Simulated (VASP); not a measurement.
A run of VASP 6.6.1 is set up as follows.

INCAR

```
SYSTEM = K
ALGO = Fast ; EDIFF = 1E-6
ENCUT = 520 ; GGA = PS
ISIF = 2 ; ISMEAR = 0
LASPH = .TRUE. ; LCHARG = .FALSE.
LREAL = .FALSE. ; LWAVE = .FALSE.
NBANDS = 16 ; NELM = 80
PREC = Accurate ; SIGMA = 0.1
```

The input KPOINTS:

```
k-points
0
G
  6 6 4
  0 0 0
```

POSCAR

```
K
1.0
    4.6668633348      0.0000000000      0.0000000000
   -2.3334316674      4.0416222039      0.0000000000
    0.0000000000      0.0000000000      7.4392133941
K
2
Direct
    0.3333333333      0.6666666667      0.2500000000
    0.6666666667      0.3333333333      0.7500000000
```

Potentials or basis: VASP PAW PBE potentials, release 64 (K_sv).

Run with:

```console
$ cat potpaw_PBE.64/K_sv/POTCAR > POTCAR
$ mpirun -np 1 vasp_std > vasp.out
```

Problem. What does it give for the pressure?

Solution. 0.0 GPa.

Problem. Estimate the band gap on the k mesh.

Solution. Zero (bands 9 and 10 overlap by 2.65 eV).

Caveat: the PAW data sets were made with another functional, which shifts forces and pressure a little.

The PBEsol single point behind this (2 atoms in its input) took 25 s on one MPI rank of Intel Xeon 6975P-C (Granite Rapids). The host was shared with other jobs.
